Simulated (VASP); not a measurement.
# Ti (P6/mmm) in VASP: single point with PBEsol

Aim: the single point of Ti with PBEsol.

Program: VASP 6.6.1. These are calculated values, not measurements. Logs are shortened: lines on timing, memory, paths and dates and some standing lists are left out, and cuts for length are marked.

## Step 1: The cell of the first run

Symmetry: P6/mmm, No. 191, hexagonal system. Conventional cell: a = 4.864 Å, b = 4.864 Å, c = 2.412 Å, α = 90.00°, β = 90.00°, γ = 120.00°. Ti (site symmetry 6/mmm) has 14 Ti at 2.41 to 3.06 Å within 3.2 Å. Ti (site symmetry -6m2) has 11 Ti at 2.41 to 3.06 Å within 3.2 Å.

This isn't the form of Ti at room conditions, which is hcp.

## Step 2: Single point, PBEsol

Input file INCAR:

```
PREC     = Accurate       # precision mode
ENCUT    = 550            # plane-wave cutoff, eV
EDIFF    = 1E-6           # SCF threshold, eV
ISMEAR   = 0              # smearing method
SIGMA    = 0.15           # smearing width, eV
LREAL    = F              # projectors in reciprocal space
LASPH    = T              # aspherical terms in the spheres
NELM     = 300            # most SCF steps
ALGO     = All            # electronic algorithm
ISIF     = 2              # what is computed and relaxed
LWAVE    = F              # write WAVECAR
LCHARG   = F              # write CHGCAR
GGA      = PS             # functional
NBANDS   = 25             # bands
GGA_COMPAT= F            
ISEARCH  = 1            
KPAR     = 4
```

Input file KPOINTS:

```
regular mesh
0
Gamma
  12 12 18
```

Input file POSCAR:

```
Ti
1.0
    4.8639487610      0.0000000000      0.0000000000
   -2.4319743805      4.2123031897      0.0000000000
    0.0000000000      0.0000000000      2.4119272509
Ti
3
Direct
    0.0000000000      0.0000000000      0.0000000000
    0.3333333333      0.6666666667      0.5000000000
    0.6666666667      0.3333333333      0.5000000000
```

Potentials or basis: VASP PAW PBE potentials, release 64 (Ti_sv).

The run is started by

```bash
cat potpaw_PBE.64/Ti_sv/POTCAR > POTCAR
mpirun -np 4 vasp_std > vasp.out
```

OUTCAR:

```text
PREC = Accurate
   ENCUT = 550
   EDIFF = 1E-6
   ISMEAR = 0
   LREAL = F
   LASPH = T
   NELM = 300
   ISIF = 2
   GGA = PS

 ion  position               nearest neighbor table
   1  0.000  0.000  0.000-
   2  0.333  0.667  0.500-   3 2.81   3 2.81   3 2.81
   3  0.667  0.333  0.500-   2 2.81   2 2.81   2 2.81

  LATTYP: Found a hexagonal cell.
 ALAT       =     4.8639487610
 C/A-ratio  =     0.4958784250

  Lattice vectors:

 A1 = (   4.8639487610,   0.0000000000,   0.0000000000)
 A2 = (  -2.4319743805,   4.2123031897,   0.0000000000)
 A3 = (   0.0000000000,   0.0000000000,   2.4119272509)

Analysis of symmetry for initial positions (statically):
=====================================================================
 Subroutine PRICEL returns:
 Original cell was already a primitive cell.

 Routine SETGRP: Setting up the symmetry group for a
 hexagonal supercell.

 Subroutine GETGRP returns: Found 24 space group operations
 (whereof 24 operations were pure point group operations)
 out of a pool of 24 trial point group operations.

The static configuration has the point symmetry D_6h.

Analysis of symmetry for dynamics (positions and initial velocities):
=====================================================================
 Subroutine PRICEL returns:
 Original cell was already a primitive cell.

 Routine SETGRP: Setting up the symmetry group for a
 hexagonal supercell.

 Subroutine GETGRP returns: Found 24 space group operations
 (whereof 24 operations were pure point group operations)
 out of a pool of 24 trial point group operations.

The dynamic configuration has the point symmetry D_6h.

 Subroutine INISYM returns: Found 24 space group operations
 (whereof 24 operations are pure point group operations),
 and found     1 'primitive' translations

----------------------------------------------------------------------------------------

                                     Primitive cell

  volume of cell :      49.4166

  direct lattice vectors                    reciprocal lattice vectors
     4.863948761  0.000000000  0.000000000     0.205594271  0.118699908  0.000000000
    -2.431974380  4.212303190  0.000000000     0.000000000  0.237399815  0.000000000
     0.000000000  0.000000000  2.411927251     0.000000000  0.000000000  0.414606203

  length of vectors
     4.863948761  4.863948761  2.411927251     0.237399815  0.237399815  0.414606203

  position of ions in fractional coordinates (direct lattice)
     0.000000000  0.000000000  0.000000000
     0.333333333  0.666666667  0.500000000
     0.666666667  0.333333333  0.500000000

  ion indices of the primitive-cell ions
   primitive index   ion index
                 1           1
                 2           2
                 3           3

----------------------------------------------------------------------------------------

 KPOINTS: regular mesh

Automatic generation of k-mesh.
 Grid dimensions read from file:
 generate k-points for:   12   12   18

 Generating k-lattice:

  Cartesian coordinates                     Fractional coordinates (reciprocal lattice)
     0.017132856  0.009891659  0.000000000     0.083333333  0.000000000  0.000000000
     0.000000000  0.019783318  0.000000000     0.000000000  0.083333333  0.000000000
     0.000000000  0.000000000  0.023033678     0.000000000  0.000000000  0.055555556

  Length of vectors
     0.019783318  0.019783318  0.023033678

  Shift w.r.t. Gamma in fractional coordinates (k-lattice)
     0.000000000  0.000000000  0.000000000

 Subroutine IBZKPT returns following result:
 ===========================================

 Found    190 irreducible k-points:

 Following reciprocal coordinates:
            Coordinates               Weight
  0.000000  0.000000  0.000000      1.000000
  0.083333 -0.000000  0.000000      6.000000
  0.166667  0.000000  0.000000      6.000000
  0.250000 -0.000000  0.000000      6.000000
  0.333333  0.000000  0.000000      6.000000
  0.416667 -0.000000  0.000000      6.000000
[... 16 lines left out ...]
  0.250000 -0.000000  0.055556     12.000000
  0.333333  0.000000  0.055556     12.000000
 [... further k-points ...]
   k-points           NKPTS =    190   k-points in BZ     NKDIM =    190   number of bands    NBANDS=     25
   number of dos      NEDOS =    301   number of ions     NIONS =      3
   total plane-waves  NPLWV =  28800
   dimension x,y,z NGX =    40 NGY =   40 NGZ =   18
   dimension x,y,z NGXF=    80 NGYF=   80 NGZF=   36
   ions per type =               3
   NGX,Y,Z   is equivalent  to a cutoff of  13.67, 13.67, 12.41 a.u.
   NGXF,Y,Z  is equivalent  to a cutoff of  27.34, 27.34, 24.81 a.u.
 SYSTEM =  unknown system
   PREC   = accura    normal or accurate (medium, high low for compatibility)
   ISTART =      0    job   : 0-new  1-cont  2-samecut
   ICHARG =      2    charge: 1-file 2-atom 10-const
   ISPIN  =      1    spin polarized calculation?
   LNONCOLLINEAR =      F non collinear calculations
   LSORBIT =      F    spin-orbit coupling
   LASPH  =      T    aspherical Exc in radial PAW
   ENCUT  =  550.0 eV  40.42 Ry    6.36 a.u.   9.30  9.30  4.61*2*pi/ulx,y,z
   NELM   =    300;   NELMIN=  2; NELMDL= -5     # of ELM steps
   EDIFF  = 0.1E-05   stopping-criterion for ELM
   LREAL  =      F    real-space projection
   EDIFFG = 0.1E-04   stopping-criterion for IOM
   NSW    =      0    number of steps for IOM
   IBRION =     -1    ionic relax: 0-MD 1-quasi-New 2-CG
   NFREE  =      0    steps in history (QN), initial steepest desc. (CG)
   ISIF   =      2    stress and relaxation
   ISYM   =      2    0-nonsym 1-usesym 2-fastsym
   POTIM  = 0.5000    time-step for ionic-motion
   TEBEG  =    0.0;   TEEND  =   0.0 temperature during run
   PSTRESS=    0.0 pullay stress
   NELECT =      36.0000    total number of electrons
   NUPDOWN=      -1.0000    fix difference up-down
   EMIN   =  10.00;   EMAX   =-10.00  energy-range for DOS
   EFERMI =   0.00;   METHOD = LEGACY
   ISMEAR =     0;   SIGMA  =   0.15  broadening in eV -4-tet -1-fermi 0-gaus
   EFERMI_NEDOS =   21; number of points for ismear=-14 and -15
   IALGO  =     58    algorithm
   IMIX   =      4    mixing-type and parameters
     AMIX     =   0.40;   BMIX     =  1.00
     AMIX_MAG =   1.60;   BMIX_MAG =  1.00
  volume/ion in A,a.u.               =      16.47       111.16
  Fermi-wavevector in a.u.,A,eV,Ry     =   1.473052  2.783665 29.523037  2.169882
  Thomas-Fermi vector in A             =   2.587992
   LORBIT       =      0    0 simple, 1 ext, 2 COOP (PROOUT), +10 PAW based schemes
   GGA     = PS    functional components
   LHFCALC =     F    Hartree Fock is set to
   AEXX    =    0.0000 exact exchange contribution
   IVDW    =     0    specifies the selected vdW correction
   LEPSILON=     F    determine dielectric tensor
   LRPA    =     F    only Hartree local field effects (RPA)
 non-spin polarized calculation
 Gauss-broadening in eV      SIGMA  =   0.15
  energy-cutoff  :      550.00
  volume of cell :       49.42
 maximum number of plane-waves:      1485
 NGX is ok and might be reduce to    40

 number of electron      36.0000000 magnetization

 Free energy of the ion-electron system (eV)
  ---------------------------------------------------
  ext. energy  EPLUGINS =         0.00000000
  ---------------------------------------------------
  free energy    TOTEN  =       -24.67784072 eV

  energy without entropy =      -24.63773099  energy(sigma->0) =      -24.65778585

 E-fermi :   8.4608     XC(G=0): -11.8587

 val. band max:        8.4579555743   @ k =   0.4167   0.0833   0.1111
 cond. band min:       8.4606823357   @ k =   0.1667   0.0833   0.1111
 fundamental gap:      0.0027267614
 Fermi energy:         8.4608465593

 k-point     1 :       0.0000    0.0000    0.0000
  band No.  band energies     occupation
      1     -47.8410      2.00000
      2     -47.7287      2.00000
      3     -47.6727      2.00000
      4     -24.2724      2.00000
      5     -24.2724      2.00000
      6     -24.1664      2.00000
[... 17 lines left out ...]
     24      12.0581      0.00000
     25      12.0961      0.00000

 k-point     2 :       0.0833   -0.0000    0.0000
  band No.  band energies     occupation
      1     -47.8389      2.00000
      2     -47.7302      2.00000
      3     -47.6735      2.00000
      4     -24.2927      2.00000
      5     -24.2860      2.00000
      6     -24.1428      2.00000
[... 17 lines left out ...]
     24      11.9521      0.00000
     25      12.1978      0.00000

 k-point     3 :       0.1667    0.0000    0.0000
  band No.  band energies     occupation
      1     -47.8326      2.00000
      2     -47.7345      2.00000
      3     -47.6755      2.00000
      4     -24.3295      2.00000
      5     -24.3016      2.00000
      6     -24.0965      2.00000
[... 17 lines left out ...]
     24      11.8952      0.00000
     25      12.3395      0.00000

 k-point     4 :       0.2500   -0.0000    0.0000
  band No.  band energies     occupation
      1     -47.8230      2.00000
      2     -47.7413      2.00000
      3     -47.6785      2.00000
      4     -24.3641      2.00000
      5     -24.2993      2.00000
      6     -24.0460      2.00000
[... 17 lines left out ...]
     24      11.8858      0.00000
     25      12.4596      0.00000

 k-point     5 :       0.3333    0.0000    0.0000
  band No.  band energies     occupation
      1     -47.8113      2.00000
      2     -47.7500      2.00000
      3     -47.6817      2.00000
      4     -24.3912      2.00000
      5     -24.2747      2.00000
      6     -23.9969      2.00000
[... 17 lines left out ...]
     24      11.9287      0.00000
     25      12.5393      0.00000

 k-point     6 :       0.4167   -0.0000    0.0000
  band No.  band energies     occupation
      1     -47.7996      2.00000
      2     -47.7594      2.00000
      3     -47.6841      2.00000
      4     -24.4082      2.00000
      5     -24.2302      2.00000
      6     -24.0690      2.00000
[... 17 lines left out ...]
     24      11.8123      0.00000
     25      12.1364      0.00000
[... 393 lines left out ...]
 k-point    21 :       0.0833   -0.0000    0.0556
  band No.  band energies     occupation
      1     -47.8295      2.00000
      2     -47.7215      2.00000
      3     -47.6650      2.00000
      4     -24.2849      2.00000
      5     -24.2782      2.00000
      6     -24.1346      2.00000
[... 17 lines left out ...]
     24      11.8338      0.00000
     25      12.0831      0.00000

 k-point    22 :       0.1667    0.0000    0.0556
  band No.  band energies     occupation
      1     -47.8234      2.00000
      2     -47.7258      2.00000
      3     -47.6670      2.00000
      4     -24.3209      2.00000
      5     -24.2933      2.00000
      6     -24.0892      2.00000
[... 17 lines left out ...]
     24      11.7519      0.00000
     25      12.2208      0.00000

 k-point    23 :       0.2500   -0.0000    0.0556
  band No.  band energies     occupation
      1     -47.8139      2.00000
      2     -47.7326      2.00000
      3     -47.6700      2.00000
      4     -24.3551      2.00000
      5     -24.2909      2.00000
      6     -24.0394      2.00000
[... 17 lines left out ...]
     24      11.7326      0.00000
     25      12.3704      0.00000

 k-point    24 :       0.3333    0.0000    0.0556
  band No.  band energies     occupation
      1     -47.8022      2.00000
      2     -47.7413      2.00000
      3     -47.6730      2.00000
      4     -24.3818      2.00000
      5     -24.2666      2.00000
      6     -23.9909      2.00000
[... 17 lines left out ...]
     24      11.7683      0.00000
     25      12.2328      0.00000

 [... further k-points ...]

------------------------ aborting loop because EDIFF is reached ----------------------------------------

  FORCE on cell =-STRESS in cart. coord.  units (eV):
  Direction    XX          YY          ZZ          XY          YZ          ZX
  --------------------------------------------------------------------------------------
  -------------------------------------------------------------------------------------
  Total       -0.7106361     -0.7106361      1.8935619      0.0000000     -0.0000000      0.0000000
  in kB      -23.0401347    -23.0401347     61.3927767      0.0000000     -0.0000000      0.0000000
  external PRESSURE =       5.1041691 kB  Pullay stress =       0.0000000 kB

 VOLUME and BASIS-vectors are now :
 -----------------------------------------------------------------------------
  energy-cutoff  :      550.00
  volume of cell :       49.42
      direct lattice vectors                 reciprocal lattice vectors
     4.863948761  0.000000000  0.000000000     0.205594271  0.118699908  0.000000000
    -2.431974380  4.212303190  0.000000000     0.000000000  0.237399815  0.000000000
     0.000000000  0.000000000  2.411927251     0.000000000  0.000000000  0.414606203

 POSITION                                       TOTAL-FORCE (eV/Angst)
 -----------------------------------------------------------------------------------
      0.00000      0.00000      0.00000        -0.000000     -0.000000      0.000000
     -0.00000      2.80820      1.20596        -0.000000     -0.000000      0.000000
      2.43197      1.40410      1.20596         0.000000      0.000000      0.000000
 -----------------------------------------------------------------------------------
    total drift:                                0.000000     -0.000000      0.000000

  FREE ENERGIE OF THE ION-ELECTRON SYSTEM (eV)
  ---------------------------------------------------
  free  energy   TOTEN  =       -24.6778407180 eV

  energy  without entropy=      -24.6377257774  energy(sigma->0) =      -24.65778325
```

Run time: 47 s. Hardware: 4 MPI ranks of Intel Xeon 6975P-C (Granite Rapids), shared host; peak memory 0.52 GiB.

What came out:

- Free energy: -24.6778 eV
- Pressure: 0.5 GPa
- Band gap on the k mesh: zero (bands 18 and 19 overlap by 1.70 eV)

Caveat: the stress differs along the axes, from -2 to 6 GPa; the PAW data sets were made with another functional, which shifts forces and pressure a little.
